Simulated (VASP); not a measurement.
Runs of VASP 6.6.1 on CaI. The structure is that of space group P-6m2 (No. 187), or close to it. The cells are those of the table. 

```csv
cell,gap on the mesh (eV),pressure (GPa)
"a = 4.110, b = 4.110, c = 4.535 Å, angles 90.0, 90.0, 120.0°, 2 atoms",none,-2.6
"a = 4.219, b = 4.219, c = 4.656 Å, angles 90.0, 90.0, 120.0°, 2 atoms",none,-3.8
"a = 4.147, b = 4.147, c = 4.576 Å, angles 90.0, 90.0, 120.0°, 2 atoms",none,(a)
"a = 4.033, b = 4.033, c = 4.451 Å, angles 90.0, 90.0, 120.0°, 2 atoms",none,-1.3
```

Alike in all rows: task single point; level LDA; potentials or basis VASP PAW LDA potentials, release 64 (Ca_sv, I); no spin polarisation; k mesh 8 × 8 × 6; cutoff (eV) 500; smearing methfessel-paxton 0.05 eV.

Problem. Estimate the missing entries.

Solution. (a) -3.1.

Caveats: spin-orbit coupling is left out, which moves the levels of the heavy elements; an odd number of electrons without spin polarisation forces a metal; a magnetic or distorted state may lie lower; the cell stands under tension (at least some runs).

A k mesh can miss the band edges, and the runs leave out spin-orbit coupling on I.

A gap of «none» marks levels without a gap at the run's occupations.

Run times: 4 timed runs behind this (LDA single point; inputs of 2 atoms) needed 14 to 46 s of wall time each, on one MPI rank of Intel Xeon (Emerald Rapids) or Intel Xeon 8481C. Launch command: `mpirun -np 1 vasp_std > vasp.out`. The hosts were shared with other jobs.
